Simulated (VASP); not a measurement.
# Gd (P6_3/mmc) in VASP: single point with PBEsol

Aim: the single point of Gd with PBEsol.

Everything below comes from runs of VASP 6.6.1. Logs are shortened: lines on timing, memory, paths and dates and some standing lists are left out, and cuts for length are marked.

### Step 1. The cell of the first run

It takes space group P6_3/mmc (No. 194, hexagonal). Conventional cell: a = 3.574 Å, b = 3.574 Å, c = 5.684 Å, α = 90.00°, β = 90.00°, γ = 120.00°. Within 4.6 Å of Gd (site symmetry -6m2) lie 12 Gd at 3.51 to 3.57 Å.

### Step 2. Single point, PBEsol, collinear spin, ferromagnetic start

Input file INCAR:

```
SYSTEM = Gd
PREC = Accurate ; ENCUT = 520
EDIFF = 1E-6 ; ISMEAR = -1
SIGMA = 0.1 ; LREAL = .FALSE.
LASPH = .TRUE. ; NELM = 150
ALGO = Normal ; ISIF = 2
LWAVE = .FALSE. ; LCHARG = .FALSE.
ISPIN = 2 ; MAGMOM = 7 7
LORBIT = 11 ; LMAXMIX = 6
GGA = PS ; NBANDS = 29
```

Input file KPOINTS:

```
Automatic mesh
0
G
  8 8 5
  0 0 0
```

Input file POSCAR:

```
Gd
1.0
    3.5743105531      0.0000000000      0.0000000000
   -1.7871552766      3.0954437400      0.0000000000
    0.0000000000      0.0000000000      5.6844907053
Gd
2
Direct
    0.3333333333      0.6666666667      0.2500000000
    0.6666666667      0.3333333333      0.7500000000
```

Potentials or basis: VASP PAW PBE potentials, release 64 (Gd).

Command:

```sh
$ cat potpaw_PBE.64/Gd/POTCAR > POTCAR
$ mpirun -np 1 vasp_std > vasp.out
```

OUTCAR:

```text
SYSTEM = Gd
   PREC = Accurate
   ENCUT = 520
   EDIFF = 1E-6
   ISMEAR = -1
   LREAL = .FALSE.
   LASPH = .TRUE.
   NELM = 150
   ISIF = 2
   ISPIN = 2
   LORBIT = 11
   GGA = PS

 ion  position               nearest neighbor table
   1  0.333  0.667  0.250-   2 3.51   2 3.51   2 3.51   2 3.51   2 3.51   2 3.51
   2  0.667  0.333  0.750-   1 3.51   1 3.51   1 3.51   1 3.51   1 3.51   1 3.51

  LATTYP: Found a hexagonal cell.
 ALAT       =     3.5743105531
 C/A-ratio  =     1.5903740374

  Lattice vectors:

 A1 = (   3.5743105531,   0.0000000000,   0.0000000000)
 A2 = (  -1.7871552766,   3.0954437400,   0.0000000000)
 A3 = (   0.0000000000,   0.0000000000,   5.6844907053)

Analysis of symmetry for initial positions (statically):
=====================================================================
 Subroutine PRICEL returns:
 Original cell was already a primitive cell.

 Routine SETGRP: Setting up the symmetry group for a
 hexagonal supercell.

 Subroutine GETGRP returns: Found 24 space group operations
 (whereof 12 operations were pure point group operations)
 out of a pool of 24 trial point group operations.

The static configuration has the point symmetry D_3d.
 The point group associated with its full space group is D_6h.

Analysis of symmetry for dynamics (positions and initial velocities):
=====================================================================
 Subroutine PRICEL returns:
 Original cell was already a primitive cell.

 Routine SETGRP: Setting up the symmetry group for a
 hexagonal supercell.

 Subroutine GETGRP returns: Found 24 space group operations
 (whereof 12 operations were pure point group operations)
 out of a pool of 24 trial point group operations.

The dynamic configuration has the point symmetry D_3d.
 The point group associated with its full space group is D_6h.

Analysis of structural, dynamic, and magnetic symmetry:
=====================================================================
 Subroutine PRICEL returns:
 Original cell was already a primitive cell.

 Routine SETGRP: Setting up the symmetry group for a
 hexagonal supercell.

 Subroutine GETGRP returns: Found 24 space group operations
 (whereof 12 operations were pure point group operations)
 out of a pool of 24 trial point group operations.

The overall configuration has the point symmetry D_3d.
 The point group associated with its full space group is D_6h.

 Subroutine INISYM returns: Found 24 space group operations
 (whereof 12 operations are pure point group operations),
 and found     1 'primitive' translations

----------------------------------------------------------------------------------------

                                     Primitive cell

  volume of cell :      62.8936

  direct lattice vectors                    reciprocal lattice vectors
     3.574310553  0.000000000  0.000000000     0.279774235  0.161527730  0.000000000
    -1.787155277  3.095443740  0.000000000     0.000000000  0.323055460  0.000000000
     0.000000000  0.000000000  5.684490705     0.000000000  0.000000000  0.175917255

  length of vectors
     3.574310553  3.574310553  5.684490705     0.323055460  0.323055460  0.175917255

  position of ions in fractional coordinates (direct lattice)
     0.333333333  0.666666667  0.250000000
     0.666666667  0.333333333  0.750000000

  ion indices of the primitive-cell ions
   primitive index   ion index
                 1           1
                 2           2

----------------------------------------------------------------------------------------

 KPOINTS: Automatic mesh

Automatic generation of k-mesh.
 Grid dimensions read from file:
 generate k-points for:    8    8    5

 Generating k-lattice:

  Cartesian coordinates                     Fractional coordinates (reciprocal lattice)
     0.034971779  0.020190966  0.000000000     0.125000000  0.000000000  0.000000000
     0.000000000  0.040381932  0.000000000     0.000000000  0.125000000  0.000000000
     0.000000000  0.000000000  0.035183451     0.000000000  0.000000000  0.200000000

  Length of vectors
     0.040381932  0.040381932  0.035183451

  Shift w.r.t. Gamma in fractional coordinates (k-lattice)
     0.000000000  0.000000000  0.000000000

 Subroutine IBZKPT returns following result:
 ===========================================

 Found     30 irreducible k-points:

 Following reciprocal coordinates:
            Coordinates               Weight
  0.000000  0.000000  0.000000      1.000000
  0.125000  0.000000  0.000000      6.000000
  0.250000  0.000000  0.000000      6.000000
  0.375000  0.000000  0.000000      6.000000
  0.500000  0.000000  0.000000      3.000000
  0.125000  0.125000  0.000000      6.000000
[... 16 lines left out ...]
  0.250000  0.000000  0.400000     12.000000
  0.375000  0.000000  0.400000     12.000000
 [... further k-points ...]
   k-points           NKPTS =     30   k-points in BZ     NKDIM =     30   number of bands    NBANDS=     29
   number of dos      NEDOS =    301   number of ions     NIONS =      2
   total plane-waves  NPLWV =  32928
   dimension x,y,z NGX =    28 NGY =   28 NGZ =   42
   dimension x,y,z NGXF=    56 NGYF=   56 NGZF=   84
   ions per type =               2
   NGX,Y,Z   is equivalent  to a cutoff of  13.02, 13.02, 12.28 a.u.
   NGXF,Y,Z  is equivalent  to a cutoff of  26.05, 26.05, 24.57 a.u.
 SYSTEM =  Gd
   PREC   = accura    normal or accurate (medium, high low for compatibility)
   ISTART =      0    job   : 0-new  1-cont  2-samecut
   ICHARG =      2    charge: 1-file 2-atom 10-const
   ISPIN  =      2    spin polarized calculation?
   LNONCOLLINEAR =      F non collinear calculations
   LSORBIT =      F    spin-orbit coupling
   LASPH  =      T    aspherical Exc in radial PAW
   ENCUT  =  520.0 eV  38.22 Ry    6.18 a.u.   6.65  6.65 10.57*2*pi/ulx,y,z
   NELM   =    150;   NELMIN=  2; NELMDL= -5     # of ELM steps
   EDIFF  = 0.1E-05   stopping-criterion for ELM
   LREAL  =      F    real-space projection
[... 7 lines left out ...]
   TEBEG  =    0.0;   TEEND  =   0.0 temperature during run
   PSTRESS=    0.0 pullay stress
   NELECT =      36.0000    total number of electrons
   NUPDOWN=      -1.0000    fix difference up-down
   EMIN   =  10.00;   EMAX   =-10.00  energy-range for DOS
   EFERMI =   0.00;   METHOD = LEGACY
   ISMEAR =    -1;   SIGMA  =   0.10  broadening in eV -4-tet -1-fermi 0-gaus
   EFERMI_NEDOS =   21; number of points for ismear=-14 and -15
   IALGO  =     38    algorithm
   IMIX   =      4    mixing-type and parameters
     AMIX     =   0.40;   BMIX     =  1.00
     AMIX_MAG =   1.60;   BMIX_MAG =  1.00
  volume/ion in A,a.u.               =      31.45       212.21
  Fermi-wavevector in a.u.,A,eV,Ry     =   1.359273  2.568654 25.138445  1.847624
  Thomas-Fermi vector in A             =   2.486035
   LORBIT       =     11    0 simple, 1 ext, 2 COOP (PROOUT), +10 PAW based schemes
   GGA     = PS    functional components
   LHFCALC =     F    Hartree Fock is set to
   AEXX    =    0.0000 exact exchange contribution
   IVDW    =     0    specifies the selected vdW correction
   LEPSILON=     F    determine dielectric tensor
   LRPA    =     F    only Hartree local field effects (RPA)
 spin polarized calculation
  energy-cutoff  :      520.00
  volume of cell :       62.89
 maximum number of plane-waves:      1725
 NGX is ok and might be reduce to    28

 number of electron      35.9999998 magnetization      15.0601032

 Free energy of the ion-electron system (eV)
  ---------------------------------------------------
  ext. energy  EPLUGINS =         0.00000000
  ---------------------------------------------------
  free energy    TOTEN  =       -24.12118287 eV

  energy without entropy =      -23.99099399  energy(sigma->0) =      -24.05608843

 E-fermi :   3.0597     XC(G=0): -10.3393

 val. band max:        3.0518470159   @ k =   0.3750   0.2500   0.0000
 cond. band min:       3.0647397881   @ k =   0.2500   0.2500   0.0000
 fundamental gap:      0.0128927722
 Fermi energy:         3.0596649772

 spin component 1

 k-point     1 :       0.0000    0.0000    0.0000
  band No.  band energies     occupation
      1     -42.0397      1.00000
      2     -41.9522      1.00000
      3     -19.8838      1.00000
      4     -19.1598      1.00000
      5     -19.1598      1.00000
      6     -19.0345      1.00000
[... 21 lines left out ...]
     28       4.6337      0.00000
     29       5.1193      0.00000
[... 705 lines left out ...]
 k-point    24 :       0.3750    0.0000    0.4000
  band No.  band energies     occupation
      1     -41.9629      1.00000
      2     -41.9497      1.00000
      3     -19.7637      1.00000
      4     -19.7028      1.00000
      5     -19.2972      1.00000
      6     -19.2464      1.00000
[... 21 lines left out ...]
     28       4.4911      0.00000
     29       5.2415      0.00000

 [... further k-points ...]

 spin component 2

 k-point     1 :       0.0000    0.0000    0.0000
  band No.  band energies     occupation
      1     -38.8529      1.00000
      2     -38.7434      1.00000
      3     -17.6636      1.00000
      4     -16.7825      1.00000
      5     -16.7825      1.00000
      6     -16.6351      1.00000
[... 21 lines left out ...]
     28       5.8070      0.00000
     29       6.2986      0.00000
[... 705 lines left out ...]
 k-point    24 :       0.3750    0.0000    0.4000
  band No.  band energies     occupation
      1     -38.7565      1.00000
      2     -38.7400      1.00000
      3     -17.5171      1.00000
      4     -17.4443      1.00000
      5     -16.9551      1.00000
      6     -16.8887      1.00000
[... 21 lines left out ...]
     28       5.6940      0.00000
     29       6.3925      0.00000

 [... further k-points ...]

------------------------ aborting loop because EDIFF is reached ----------------------------------------

  FORCE on cell =-STRESS in cart. coord.  units (eV):
  Direction    XX          YY          ZZ          XY          YZ          ZX
  --------------------------------------------------------------------------------------
  -------------------------------------------------------------------------------------
  Total       -0.0093676     -0.0093676      0.0735965      0.0000000      0.0000000     -0.0000000
  in kB       -0.2386342     -0.2386342      1.8748254      0.0000000      0.0000000     -0.0000000
  external PRESSURE =       0.4658523 kB  Pullay stress =       0.0000000 kB

 VOLUME and BASIS-vectors are now :
 -----------------------------------------------------------------------------
  energy-cutoff  :      520.00
  volume of cell :       62.89
      direct lattice vectors                 reciprocal lattice vectors
     3.574310553  0.000000000  0.000000000     0.279774235  0.161527730  0.000000000
    -1.787155277  3.095443740  0.000000000     0.000000000  0.323055460  0.000000000
     0.000000000  0.000000000  5.684490705     0.000000000  0.000000000  0.175917255

 POSITION                                       TOTAL-FORCE (eV/Angst)
 -----------------------------------------------------------------------------------
     -0.00000      2.06363      1.42112         0.000000     -0.000000      0.000000
      1.78716      1.03181      4.26337        -0.000000      0.000000      0.000000
 -----------------------------------------------------------------------------------
    total drift:                                0.000000     -0.000000      0.000000

  FREE ENERGIE OF THE ION-ELECTRON SYSTEM (eV)
  ---------------------------------------------------
  free  energy   TOTEN  =       -24.1211828696 eV

  energy  without entropy=      -23.9909939882  energy(sigma->0) =      -24.05608843

 total charge

# of ion       s       p       d       f       tot
--------------------------------------------------
    1        2.075   5.545   0.594   6.993  15.207
    2        2.075   5.545   0.594   6.993  15.207
--------------------------------------------------
tot          4.151  11.090   1.187  13.986  30.415

 magnetization (x)

# of ion       s       p       d       f       tot
--------------------------------------------------
    1        0.005  -0.044   0.201   6.797   6.959
    2        0.005  -0.044   0.201   6.797   6.959
--------------------------------------------------
tot          0.010  -0.088   0.401  13.595  13.918
```

Wall time 2.5 min (1 thread of Intel Xeon Platinum 8488C (Sapphire Rapids), shared host); peak memory 0.26 GiB.

Results:

```
Free energy                                           : -24.1212 eV
Pressure                                              : 0.0 GPa
Net moment                                            : 15.06 μB per cell
Site moments                                          : Gd +6.96 μB
Valence electrons inside the program's atomic spheres : Gd 15.21
```

Caveat: the PAW data sets were made with another functional, which shifts forces and pressure a little; spin-orbit coupling is left out, which moves the levels of the heavy elements; semilocal functionals describe open f shells poorly, which spoils levels, moments and volumes.
